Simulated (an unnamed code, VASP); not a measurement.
## Two plane-wave programs on MnO

```
Mn O
1.0
     4.44480    2.22240    2.22240
     2.22240    4.44480    2.22240
     2.22240    2.22240    4.44480
Mn O
2 2
Direct
  0.00000 0.00000 0.00000
  0.50000 0.50000 0.50000
  0.25000 0.25000 0.25000
  0.75000 0.75000 0.75000
```

Alike in both runs: task single point; functional PBE; k mesh 8 × 8 × 8; occupations fermi-dirac, width 0.03 eV; collinear spin.

|  | VASP | unnamed code |
| --- | --- | --- |
| version | VASP 6.6.1 | unnamed code |
| potentials or method | VASP PAW PBE potentials, release 64 (Mn_pv, O) | PAW, plane waves, scalar-relativistic |
| plane-wave cutoff (eV) | 600 | 420 |
| valence electrons in the cell | 38 | 42 |

The unnamed code gave:

| Property | Result |
| --- | --- |
| pressure (GPa) | -0.5 |
| net moment per atom (μB) | 2.38 |
| size of the moment on the site where the two differ most (μB) | 4.04 |

Problem. Which values does VASP return?

Solution. Pressure (GPa): -0.4; net moment per atom (μB): 2.38; size of the moment on the site where the two differ most (μB): 4.32.

Site moments also hang on the region over which each program counts them. The functional is the same, so the differences come from potentials, cutoffs and numerics. VASP's potentials hold 38 valence electrons a cell and the unnamed code's 42, so a difference there can come from the potentials and not from the codes.
